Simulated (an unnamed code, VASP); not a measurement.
# One calculation of MnCu, two programs

```
Mn Cu
1.0
    -1.88524   -1.88524   -3.69301
    -1.88524   -3.69301   -1.88524
    -3.69301   -1.88524   -1.88524
Mn Cu
1 1
Direct
  0.00000 0.00000 0.00000
  0.50000 0.50000 0.50000
```

Alike in both runs: task single point; functional r2SCAN; k mesh 18 × 18 × 18; occupations gaussian, width 0.1 eV; collinear spin.

|  | VASP | unnamed code |
| --- | --- | --- |
| version | VASP 6.6.1 | unnamed code |
| potentials or method | VASP PAW PBE potentials, release 64 (Mn_pv, Cu) | scalar-relativistic, plane waves, PAW |
| plane-wave cutoff (eV) | 660 | 500 |
| valence electrons in the cell | 24 | 34 |

The unnamed code gave:

- gap on the k mesh at the Fermi level (eV): none
- pressure (GPa): 11.3
- net moment per atom (μB): 1.85
- size of the moment on the site where the two differ most (μB): 3.51

**Question.** Estimate VASP's values.

**Answer.** gap on the k mesh at the Fermi level (eV): none; pressure (GPa): 11.8; net moment per atom (μB): 1.85; size of the moment on the site where the two differ most (μB): 3.55.

VASP's potentials were made for PBE, not for r2SCAN. Site moments also hang on the region over which each program counts them. A gap of «none» marks a metal or a gap that the smearing closes. With one functional, cell and mesh, what is left measures potentials, basis and numerics. VASP's potentials hold 24 valence electrons a cell and the unnamed code's 34, so a difference there can come from the potentials and not from the codes. The unnamed code's warnings: stability check not made.

Time and hardware:

|  | VASP | unnamed code |
| --- | --- | --- |
| wall time | not given | 148 s |
| run on | 4 cores (one MPI rank each) | 1 thread |
| processor | virtual AMD Turin | Arm Neoverse V2 |
| launch command | `mpirun -np 4 vasp_std > vasp.out` | `dft run input.yaml --threads 1 --pin off --max-ram 2560MiB --backend cpu --events-out ev --progress --plain --runs-dir out` |

Each run was timed once on a shared host, so it is rough. A run may also have computed things that aren't shown. The unnamed code was a development build. These times show the scale of the cost.
